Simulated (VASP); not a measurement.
# TaS2 (l.a) in VASP: single point with LDA

Aim: the single point of TaS2 (l.a) with LDA.

All numbers are computed with VASP 6.6.1; they aren't measurements. Logs are shortened: lines on timing, memory, paths and dates and some standing lists are left out, and cuts for length are marked.

### 1 The cell of the first run

The cell holds a slab with vacuum, 3 atoms: a = 3.267 Å, b = 3.267 Å, c = 25.720 Å, α = 90.00°, β = 90.00°, γ = 120.00°.

### 2 Single point, LDA

Input file INCAR:

```
SYSTEM = TaS2
  ALGO = Normal
  DIPOL = 0.5 0.5 0.365
  EDIFF = 1E-6
  ENCUT = 400
  GGA = CA
  GGA_COMPAT = .False.
  IDIPOL = 3
  ISIF = 2
  ISMEAR = 0
  LASPH = .True.
  LCHARG = .False.
  LDIPOL = .True.
  LREAL = .False.
  LWAVE = .False.
  NBANDS = 18
  NELM = 120
  NELMDL = -8
  PREC = Accurate
  SIGMA = 0.04
```

Input file KPOINTS:

```
k-points
0
Gamma
  12 12 1
  0 0 0
```

Input file POSCAR:

```
TaS2
1.0
    3.2669198320      0.0000000000      0.0000000000
   -1.6334599160      2.8292355667      0.0000000000
    0.0000000000      0.0000000000     25.7200000000
S Ta
2 1
Direct
    0.6666666667      0.3333333333      0.3045687960
    0.6666666667      0.3333333333      0.4251905883
    0.3333333333      0.6666666667      0.3648716906
```

Potentials or basis: VASP PAW LDA potentials, release 64 (S, Ta_pv).

Launch:

```bash
$ cat potpaw_LDA.64/S/POTCAR potpaw_LDA.64/Ta_pv/POTCAR > POTCAR
$ mpirun -np 1 vasp_std > vasp.out
```

OUTCAR:

```text
SYSTEM = TaS2
   EDIFF = 1E-6
   ENCUT = 400
   GGA = CA
   ISIF = 2
   ISMEAR = 0
   LASPH = .True.
   LREAL = .False.
   NELM = 120
   NELMDL = -8
   PREC = Accurate

 ion  position               nearest neighbor table
   1  0.667  0.333  0.305-   3 2.44   3 2.44   3 2.44
   2  0.667  0.333  0.425-   3 2.44   3 2.44   3 2.44
   3  0.333  0.667  0.365-   1 2.44   1 2.44   1 2.44   2 2.44   2 2.44   2 2.44

  LATTYP: Found a hexagonal cell.
 ALAT       =     3.2669198320
 C/A-ratio  =     7.8728592444

  Lattice vectors:

 A1 = (   3.2669198320,   0.0000000000,   0.0000000000)
 A2 = (  -1.6334599160,   2.8292355667,   0.0000000000)
 A3 = (   0.0000000000,   0.0000000000,  25.7200000000)

Analysis of symmetry for initial positions (statically):
=====================================================================
 Subroutine PRICEL returns:
 Original cell was already a primitive cell.

 Routine SETGRP: Setting up the symmetry group for a
 hexagonal supercell.

 Subroutine GETGRP returns: Found  6 space group operations
 (whereof  6 operations were pure point group operations)
 out of a pool of 24 trial point group operations.

The static configuration has the point symmetry C_3v.

Analysis of symmetry for dynamics (positions and initial velocities):
=====================================================================
 Subroutine PRICEL returns:
 Original cell was already a primitive cell.

 Routine SETGRP: Setting up the symmetry group for a
 hexagonal supercell.

 Subroutine GETGRP returns: Found  6 space group operations
 (whereof  6 operations were pure point group operations)
 out of a pool of 24 trial point group operations.

The dynamic configuration has the point symmetry C_3v.

 Subroutine INISYM returns: Found  6 space group operations
 (whereof  6 operations are pure point group operations),
 and found     1 'primitive' translations

----------------------------------------------------------------------------------------

                                     Primitive cell

  volume of cell :     237.7270

  direct lattice vectors                    reciprocal lattice vectors
     3.266919832  0.000000000  0.000000000     0.306098726  0.176726182  0.000000000
    -1.633459916  2.829235567  0.000000000     0.000000000  0.353452364  0.000000000
     0.000000000  0.000000000 25.720000000     0.000000000  0.000000000  0.038880249

  length of vectors
     3.266919832  3.266919832 25.720000000     0.353452364  0.353452364  0.038880249

  position of ions in fractional coordinates (direct lattice)
     0.666666667  0.333333333  0.304568796
     0.666666667  0.333333333  0.425190588
     0.333333333  0.666666667  0.364871691

  ion indices of the primitive-cell ions
   primitive index   ion index
                 1           1
                 2           2
                 3           3

----------------------------------------------------------------------------------------

 KPOINTS: k-points

Automatic generation of k-mesh.
 Grid dimensions read from file:
 generate k-points for:   12   12    1

 Generating k-lattice:

  Cartesian coordinates                     Fractional coordinates (reciprocal lattice)
     0.025508227  0.014727182  0.000000000     0.083333333  0.000000000  0.000000000
     0.000000000  0.029454364  0.000000000     0.000000000  0.083333333  0.000000000
     0.000000000  0.000000000  0.038880249     0.000000000  0.000000000  1.000000000

  Length of vectors
     0.029454364  0.029454364  0.038880249

  Shift w.r.t. Gamma in fractional coordinates (k-lattice)
     0.000000000  0.000000000  0.000000000

 Subroutine IBZKPT returns following result:
 ===========================================

 Found     19 irreducible k-points:

 Following reciprocal coordinates:
            Coordinates               Weight
  0.000000  0.000000  0.000000      1.000000
  0.083333  0.000000  0.000000      6.000000
  0.166667 -0.000000  0.000000      6.000000
  0.250000  0.000000  0.000000      6.000000
  0.333333  0.000000  0.000000      6.000000
  0.416667 -0.000000  0.000000      6.000000
[... 11 lines left out ...]
  0.333333  0.250000  0.000000     12.000000
  0.333333  0.333333  0.000000      2.000000
   k-points           NKPTS =     19   k-points in BZ     NKDIM =     19   number of bands    NBANDS=     18
   number of dos      NEDOS =    301   number of ions     NIONS =      3
   total plane-waves  NPLWV =  96768
   dimension x,y,z NGX =    24 NGY =   24 NGZ =  168
   dimension x,y,z NGXF=    48 NGYF=   48 NGZF=  336
   ions per type =               2   1
   NGX,Y,Z   is equivalent  to a cutoff of  12.21, 12.21, 10.86 a.u.
   NGXF,Y,Z  is equivalent  to a cutoff of  24.43, 24.43, 21.72 a.u.
 SYSTEM =  TaS2
   PREC   = accura    normal or accurate (medium, high low for compatibility)
   ISTART =      0    job   : 0-new  1-cont  2-samecut
   ICHARG =      2    charge: 1-file 2-atom 10-const
   ISPIN  =      1    spin polarized calculation?
   LNONCOLLINEAR =      F non collinear calculations
   LSORBIT =      F    spin-orbit coupling
   LASPH  =      T    aspherical Exc in radial PAW
   ENCUT  =  400.0 eV  29.40 Ry    5.42 a.u.   5.33  5.33 41.94*2*pi/ulx,y,z
   NELM   =    120;   NELMIN=  2; NELMDL= -8     # of ELM steps
   EDIFF  = 0.1E-05   stopping-criterion for ELM
   LREAL  =      F    real-space projection
   EDIFFG = 0.1E-04   stopping-criterion for IOM
   NSW    =      0    number of steps for IOM
   IBRION =     -1    ionic relax: 0-MD 1-quasi-New 2-CG
   NFREE  =      0    steps in history (QN), initial steepest desc. (CG)
   ISIF   =      2    stress and relaxation
   ISYM   =      2    0-nonsym 1-usesym 2-fastsym
   POTIM  = 0.5000    time-step for ionic-motion
   TEBEG  =    0.0;   TEEND  =   0.0 temperature during run
   PSTRESS=    0.0 pullay stress
   NELECT =      23.0000    total number of electrons
   NUPDOWN=      -1.0000    fix difference up-down
   EMIN   =  10.00;   EMAX   =-10.00  energy-range for DOS
   EFERMI =   0.00;   METHOD = LEGACY
   ISMEAR =     0;   SIGMA  =   0.04  broadening in eV -4-tet -1-fermi 0-gaus
   EFERMI_NEDOS =   21; number of points for ismear=-14 and -15
   IALGO  =     38    algorithm
   IMIX   =      4    mixing-type and parameters
     AMIX     =   0.40;   BMIX     =  1.00
     AMIX_MAG =   1.60;   BMIX_MAG =  1.00
  volume/ion in A,a.u.               =      79.24       534.75
  Fermi-wavevector in a.u.,A,eV,Ry     =   0.751550  1.420224  7.684945  0.564828
  Thomas-Fermi vector in A             =   1.848557
   LORBIT       =      0    0 simple, 1 ext, 2 COOP (PROOUT), +10 PAW based schemes
   GGA     = CA    functional components
   LHFCALC =     F    Hartree Fock is set to
   AEXX    =    0.0000 exact exchange contribution
   IVDW    =     0    specifies the selected vdW correction
   LEPSILON=     F    determine dielectric tensor
   LRPA    =     F    only Hartree local field effects (RPA)
 non-spin polarized calculation
 Gauss-broadening in eV      SIGMA  =   0.04
  energy-cutoff  :      400.00
  volume of cell :      237.73
 maximum number of plane-waves:      4361
 NGX is ok and might be reduce to    24
   NGX = 11   NGY = 11   NGZ = 83

 dipolmoment           0.000000      0.000000     -0.000002 electrons x Angstroem

 number of electron      22.9999996 magnetization

 dipolmoment           0.000000      0.000000      0.000053 electrons x Angstroem

 Free energy of the ion-electron system (eV)
  ---------------------------------------------------
  ext. energy  EPLUGINS =         0.00000000
  ---------------------------------------------------
  free energy    TOTEN  =       -25.41478359 eV

  energy without entropy =      -25.41359118  energy(sigma->0) =      -25.41418739

 E-fermi :  -3.5744     XC(G=0):  -2.9687

 val. band max:       -3.5760742844   @ k =   0.2500   0.0000   0.0000
 cond. band min:      -3.4999739713   @ k =   0.3333   0.1667   0.0000
 fundamental gap:      0.0761003131
 Fermi energy:        -3.5743676278

 k-point     1 :       0.0000    0.0000    0.0000
  band No.  band energies     occupation
      1     -37.7374      2.00000
      2     -37.5720      2.00000
      3     -37.5720      2.00000
      4     -17.6846      2.00000
      5     -15.9955      2.00000
      6      -9.2881      2.00000
[... 10 lines left out ...]
     17       1.3839      0.00000
     18       2.2837      0.00000

 k-point     2 :       0.0833    0.0000    0.0000
  band No.  band energies     occupation
      1     -37.7323      2.00000
      2     -37.5985      2.00000
      3     -37.5780      2.00000
      4     -17.5759      2.00000
      5     -15.9646      2.00000
      6      -9.1593      2.00000
[... 10 lines left out ...]
     17       1.8485      0.00000
     18       2.4161      0.00000

 k-point     3 :       0.1667   -0.0000    0.0000
  band No.  band energies     occupation
      1     -37.7185      2.00000
      2     -37.6704      2.00000
      3     -37.5944      2.00000
      4     -17.2684      2.00000
      5     -15.8772      2.00000
      6      -8.8127      2.00000
[... 10 lines left out ...]
     17       2.5932      0.00000
     18       2.7911      0.00000

 k-point     4 :       0.2500    0.0000    0.0000
  band No.  band energies     occupation
      1     -37.7668      2.00000
      2     -37.6996      2.00000
      3     -37.6166      2.00000
      4     -16.8178      2.00000
      5     -15.7502      2.00000
      6      -8.4772      2.00000
[... 270 lines left out ...]
      4     -15.7646      2.00000
      5     -15.4370      2.00000
      6      -8.6927      2.00000
[... 10 lines left out ...]
     17       3.7553      0.00000
     18       4.7605      0.00000

 k-point    18 :       0.3333    0.2500    0.0000
  band No.  band energies     occupation
      1     -37.8894      2.00000
      2     -37.7717      2.00000
      3     -37.6546      2.00000
      4     -15.5420      2.00000
      5     -15.3658      2.00000
      6      -8.6391      2.00000
[... 10 lines left out ...]
     17       3.3083      0.00000
     18       4.5711      0.00000

 k-point    19 :       0.3333    0.3333    0.0000
  band No.  band energies     occupation
      1     -37.8614      2.00000
      2     -37.8158      2.00000
      3     -37.6521      2.00000
      4     -15.4608      2.00000
      5     -15.3349      2.00000
      6      -8.7083      2.00000
[... 10 lines left out ...]
     17       3.6422      0.00000
     18       3.8919      0.00000

------------------------ aborting loop because EDIFF is reached ----------------------------------------

 vacuum level on the upper side and lower side of the slab       (xc-potential included)        -0.007        -0.008

  FORCE on cell =-STRESS in cart. coord.  units (eV):
  Direction    XX          YY          ZZ          XY          YZ          ZX
  --------------------------------------------------------------------------------------
  -------------------------------------------------------------------------------------
  Total        0.3065440      0.3065440      0.1545551      0.0000000      0.0000000      0.0000000
  in kB        2.0659738      2.0659738      1.0416342      0.0000000      0.0000000      0.0000000
  external PRESSURE =       1.7245273 kB  Pullay stress =       0.0000000 kB

 VOLUME and BASIS-vectors are now :
 -----------------------------------------------------------------------------
  energy-cutoff  :      400.00
  volume of cell :      237.73
      direct lattice vectors                 reciprocal lattice vectors
     3.266919832  0.000000000  0.000000000     0.306098726  0.176726182  0.000000000
    -1.633459916  2.829235567  0.000000000     0.000000000  0.353452364  0.000000000
     0.000000000  0.000000000 25.720000000     0.000000000  0.000000000  0.038880249

 POSITION                                       TOTAL-FORCE (eV/Angst)
 -----------------------------------------------------------------------------------
      1.63346      0.94308      7.83351         0.000000     -0.000000     -0.060777
      1.63346      0.94308     10.93590         0.000000      0.000000      0.055407
     -0.00000      1.88616      9.38450        -0.000000     -0.000000      0.005370
 -----------------------------------------------------------------------------------
    total drift:                               -0.000000      0.000000      0.000245

  FREE ENERGIE OF THE ION-ELECTRON SYSTEM (eV)
  ---------------------------------------------------
  free  energy   TOTEN  =       -25.4147835896 eV

  energy  without entropy=      -25.4135911827  energy(sigma->0) =      -25.41418739

 vacuum level on the upper side and lower side of the slab         2.582         2.581
```

It took 4.3 min on 1 thread of AMD EPYC 7R13, shared host; peak memory 0.22 GiB.

What came out:

```
Free energy   : -25.4148 eV
Largest force : 0.061 eV/Å
```

Forces on the atoms (eV/Å):
```
S    0.000  0.000 -0.061
S    0.000  0.000  0.055
Ta   0.000  0.000  0.005
```

Caveat: spin-orbit coupling is left out, which moves the levels of the heavy elements.
